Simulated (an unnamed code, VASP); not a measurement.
**MgS: VASP beside the unnamed code**

POSCAR

```
MgS
1.0
    4.0286256375     -0.0302146923      0.0000000000
   -2.0404795098      3.5039994906      0.0000000000
    0.0000000000      0.0000000000      6.4543928582
Mg S
2 2
Direct
    0.3336708227      0.6666581729     -0.0028699821
    0.6663291773      0.3333418271      0.4971300179
    0.3366700987      0.6667461679      0.3778699821
    0.6633299013      0.3332538321      0.8778699821
```

The input INCAR.step1:

```
PREC     = Accurate       # precision mode
ENCUT    = 520            # plane-wave cutoff, eV
EDIFF    = 1E-5           # SCF threshold, eV
ISMEAR   = 0              # smearing method
SIGMA    = 0.01           # smearing width, eV
LREAL    = F              # projectors in reciprocal space
LASPH    = T              # aspherical terms in the spheres
NELM     = 80             # most SCF steps
ALGO     = Normal         # electronic algorithm
ISIF     = 2              # what is computed and relaxed
LWAVE    = T              # write WAVECAR
LCHARG   = F              # write CHGCAR
NBANDS   = 16             # bands
GGA      = PE             # functional
KPAR     = 4
```

File INCAR.step2:

```
PREC     = Accurate       # precision mode
ENCUT    = 520            # plane-wave cutoff, eV
EDIFF    = 1E-6           # SCF threshold, eV
ISMEAR   = 0              # smearing method
SIGMA    = 0.01           # smearing width, eV
LREAL    = F              # projectors in reciprocal space
LASPH    = T              # aspherical terms in the spheres
NELM     = 80             # most SCF steps
ALGO     = Normal         # electronic algorithm
ISIF     = 2              # what is computed and relaxed
LWAVE    = F              # write WAVECAR
LCHARG   = F              # write CHGCAR
GGA      = PE             # functional
LHFCALC  = T              # exact exchange
HFSCREEN = 0.2079         # screening, 1/A
PRECFOCK = Normal       
NBANDS   = 16             # bands
ISTART   = 1            
KPAR     = 4
```

The input KPOINTS:

```
Automatic mesh
0
Gamma
  6 6 4
```

Input for the unnamed code:

```yaml
crystal:
  lattice:
    - [4.0286256375, -0.0302146923, 0.0]
    - [-2.0404795098, 3.5039994906, 0.0]
    - [0.0, 0.0, 6.4543928582]
  atoms:
    - { symbol: Mg, position: [0.3336708227, 0.6666581729, -0.0028699821] }
    - { symbol: Mg, position: [0.6663291773, 0.3333418271, 0.4971300179] }
    - { symbol: S, position: [0.3366700987, 0.6667461679, 0.3778699821] }
    - { symbol: S, position: [0.6633299013, 0.3332538321, 0.8778699821] }
kpoints:
  mp_grid: { grid: [6, 6, 4] }
  band_path:
    path:
      - [0.0, 0.0, 0.0]
      - [0.5, 0.0, 0.0]
      - [0.3333333333, 0.3333333333, 0.0]
      - [0.0, 0.0, 0.5]
      - [0.5, 0.0, 0.5]
      - [0.3333333333, 0.3333333333, 0.5]
    npoints: 1
hamiltonian:
  xc: hse06
scf:
  occupations: { method: fixed }
  n_extra_bands: 5
output:
  forces: true
  stress: true
  eigenvalues: true
  write_density: true
  write_potential: true
  elf: true
  volumetric_format: npy
```

Change from the starting cell: shear_xy strain -1.5%.

Alike in both runs: task single point; functional HSE06; k mesh 6 × 6 × 4; no spin polarisation.

|  | VASP | unnamed code |
| --- | --- | --- |
| version | VASP 6.6.1 | unnamed code |
| potentials or method | VASP PAW PBE potentials, release 64 (Mg, S) | plane waves, PAW |
| plane-wave cutoff (eV) | 520 | 420 |
| occupations | gaussian, width 0.01 eV | fixed |
| valence electrons in the cell | 16 | 32 |

```csv
,VASP,unnamed code,unnamed code less VASP
gap on the k mesh at the Fermi level (eV),4.52,4.53,+0.017
pressure (GPa),-0.2,0.0,+0.17
"traceless stress, the component that is largest in VASP (GPa)",0.31,0.30,-0.002
```

VASP's potentials hold 16 valence electrons a cell and the unnamed code's 32, so a difference there can come from the potentials and not from the codes. The unnamed code's warnings: stress exchange threshold loose, stress scf threshold loose.

Time and hardware:

- unnamed code: 12 min of wall time on 2 threads (processor not recorded), started by `dft run input.yaml --threads 2 --pin off --max-ram 2211MiB --backend cpu --events-out ev --progress --plain --runs-dir out`.

Each time is that of a single run on a shared host, so it is rough. A run may also have computed things that aren't shown. The unnamed code was a development build. These times show the scale of the cost.
